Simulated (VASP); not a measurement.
Ga16CuN16 (a cell with a defect): single point with PBE

The system is Ga16CuN16 (a cell with a defect).

```xyz
33
Lattice="6.4372 0.0000 0.0000 -3.2186 5.5748 0.0000 0.0000 0.0000 10.4871" Properties=species:S:1:pos:R:3 pbc="T T T"
Ga    1.7005    0.9686    2.7101
Ga   -0.0049    1.8698    5.2494
Ga    1.6240    0.9264    7.8350
Ga   -0.0058    1.9183   10.3813
Ga    0.0109    3.7148    2.6516
Ga   -1.6146    4.6527    5.2503
Ga    0.0139    3.7130    7.7815
Ga   -1.5655    4.6256   10.3795
Ga    4.7674    0.9676    2.7102
Ga    3.2138    1.8675    5.2942
Ga    4.8407    0.9274    7.8339
Ga    3.2151    1.8657   10.4646
Ga    3.2339    3.6273    2.7081
Ga    1.6009    4.6525    5.2501
Ga    3.2313    3.7132    7.8371
Ga    1.5571    4.6305   10.3845
N     1.6154    0.9412    4.6346
N     0.0195    1.9007    1.9839
N     1.6190    0.9442    9.8200
N     0.0120    1.8506    7.2129
N    -0.0045    3.7246    4.6108
N    -1.5635    4.6247    1.9883
N    -0.0010    3.7228    9.7659
N    -1.6025    4.6465    7.2149
N     4.8184    0.9409    4.6344
N     3.2338    1.8549    1.9612
N     4.8149    0.9430    9.8135
N     3.2304    1.8579    7.2337
N     3.2146    3.7147    4.6330
N     1.5857    4.6150    1.9822
N     3.2143    3.7103    9.8206
N     1.6262    4.6474    7.2125
Cu    0.0051    0.0062    1.3273
```

```json
{
  "Program": "VASP 6.6.1",
  "Task": "single point",
  "Functional": "PBE",
  "Potentials or basis": "VASP PAW PBE potentials, release 64 (Ga_d, N, Cu)",
  "Cutoff": "520 eV",
  "k mesh": "1 × 1 × 1, shifted",
  "Occupations": "gaussian, width 0.01 eV",
  "Spin": "no spin polarisation"
}
```

```yaml
Largest_force: 0.086 eV/Å
```

Forces on the atoms (eV/Å):
```
Ga  -0.030  0.028  0.020
Ga   0.062 -0.025 -0.009
Ga  -0.042  0.036  0.021
Ga   0.070  0.014  0.009
Ga  -0.019  0.007  0.026
Ga   0.060 -0.020 -0.001
Ga  -0.036  0.037  0.003
Ga   0.041 -0.028  0.004
Ga  -0.039  0.036  0.012
Ga   0.047 -0.025 -0.003
Ga  -0.046  0.020 -0.018
Ga   0.042 -0.010 -0.010
Ga  -0.034  0.004  0.019
Ga   0.053 -0.030 -0.016
Ga  -0.045  0.029  0.009
Ga   0.051 -0.069 -0.010
N   -0.013 -0.005 -0.015
N   -0.074  0.028  0.008
N   -0.003 -0.037 -0.029
N   -0.002  0.002  0.000
N    0.006 -0.007 -0.009
N    0.019 -0.016 -0.056
N   -0.013  0.002  0.000
N   -0.012  0.002 -0.011
N   -0.012 -0.008 -0.011
N   -0.002  0.004  0.004
N   -0.020  0.002  0.057
N   -0.005 -0.007  0.004
N    0.001  0.002 -0.010
N   -0.038  0.062  0.017
N    0.024  0.011 -0.012
N   -0.011 -0.002  0.013
Cu   0.021 -0.038 -0.006
```

Levels at points of the mesh, in eV from the Fermi level:
```
           k point  band 145  band 146  band 147  band 148  band 149  band 150  band 151  band 152  band 153  band 154
(0.25, 0.25, 0.25)     -0.76     -0.64     -0.60     -0.35     -0.10      3.56      4.17      4.54      4.60      4.74
```

Wall time 17 min on 1 thread of Intel(R) Xeon(R) Platinum 8488C (Sapphire Rapids) (shared host), peak memory 0.58 GiB.

Caveat: the k points lie up to 0.56 Å⁻¹ apart; the cell carries a net charge on a neutralising background, which shifts energy and pressure; the cell is charged against a uniform background, so pressure and absolute levels hang on convention.
